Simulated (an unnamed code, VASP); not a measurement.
**Two plane-wave programs on AlGaN2**

```xyz
4
Lattice="2.8923 0.0000 0.0000 0.0000 2.8923 0.0000 0.0000 0.0000 4.8825" Properties=species:S:1:pos:R:3 pbc="T T T"
Al    1.4462    1.4462    2.4412
Ga    0.0000    0.0000    0.0000
N     1.4462    0.0000    3.6221
N     0.0000    1.4462    1.2604
```

Alike in both runs: functional LDA; k mesh 8 × 8 × 6; occupations gaussian, width 0.05 eV; no spin polarisation.

The unnamed code relaxed the structure, and its values are those at the end. VASP's run is a single point on that final structure, the one shown.

|  | VASP | unnamed code |
| --- | --- | --- |
| version | VASP 6.6.1 | unnamed code |
| potentials or method | VASP PAW LDA potentials, release 64 (Al, Ga_d, N_h) | scalar-relativistic, plane waves, PAW |
| plane-wave cutoff (eV) | 1330 | 520 |
| valence electrons in the cell | 26 | 26 |

```tsv
	VASP	unnamed code	unnamed code less VASP
gap on the k mesh at the Fermi level (eV)	2.60	2.61	+0.015
least direct gap on the mesh (eV)	2.79	2.78	-0.011
pressure (GPa)	7.9	7.0	-0.92
rms of the force components (eV/Å)	0.015	0.000	-0.0152
```

The unnamed code warns that its potentials were made for another functional, while VASP's fit it. LDA's correlation is that of Perdew and Zunger in VASP and of Perdew and Wang (1992) in the unnamed code. The unnamed code's warnings: stress scf threshold loose.

How long it took:

|  | unnamed code | VASP |
| --- | --- | --- |
| wall time | 15 s | not given |
| run on | 1 thread | 1 core |
| processor | AMD EPYC 7R43 (Zen 3) | Intel Xeon 6975P-C (Granite Rapids) |
| launch command | `dft run input.yaml --threads 1 --pin off --max-ram 2048MiB --backend cpu --events-out ev --progress --plain --runs-dir out` | `mpirun -np 1 vasp_std > vasp.out` |

Each time is that of a single run on a shared host, so it is rough. The unnamed code's time covers its whole relaxation, of 4 steps. The unnamed code was a development build.
